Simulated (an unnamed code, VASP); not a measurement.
SiO2 in VASP and in the unnamed code

```
CELL_PARAMETERS angstrom
4.98200 0.00000 0.00000
0.00000 4.98200 0.00000
0.00000 0.00000 6.96300
ATOMIC_POSITIONS crystal
Si 0.30390 0.30390 0.00000
Si 0.19610 0.80390 0.25000
Si 0.69610 0.69610 0.50000
Si 0.80390 0.19610 0.75000
O 0.23732 0.11396 0.18374
O 0.38604 0.73732 0.43374
O 0.76268 0.88604 0.68374
O 0.61396 0.26268 0.93374
O 0.73732 0.38604 0.56626
O 0.88604 0.76268 0.31626
O 0.26268 0.61396 0.06626
O 0.11396 0.23732 0.81626
```

Alike in both runs: functional PBE; k mesh 6 × 6 × 4; occupations fermi-dirac, width 0.01 eV; no spin polarisation.

The unnamed code relaxed the structure, and its values are those at the end. VASP's run is a single point on that final structure, the one shown.

```csv
,VASP,unnamed code
version,VASP 6.6.1,unnamed code
potentials or method,"VASP PAW PBE potentials, release 64 (Si, O)","plane-wave PAW, scalar-relativistic"
plane-wave cutoff (eV),600,420
valence electrons in the cell,64,64
```

|  | VASP | unnamed code | unnamed code less VASP |
| --- | --- | --- | --- |
| gap on the k mesh at the Fermi level (eV) | 5.61 | 5.61 | -0.001 |
| pressure (GPa) | 0.9 | 1.1 | +0.12 |
| rms of the force components (eV/Å) | 0.011 | 0.003 | -0.0077 |

The unnamed code's warnings: stress scf threshold loose.

How long it took:

|  | VASP | unnamed code |
| --- | --- | --- |
| wall time | not given | 83 s |
| run on | 1 core | 1 thread |
| processor | virtual AMD Turin | Arm Neoverse V2 |
| launch command | `mpirun -np 1 vasp_std > vasp.out` | `dft run input.yaml --threads 1 --pin off --max-ram 3072MiB --backend cpu --events-out ev --progress --plain --runs-dir out` |

Each run was timed once on a host shared with other jobs, which can slow it. The unnamed code's time covers its whole relaxation, of 5 steps. The unnamed code was a development build. These times show the scale of the cost.
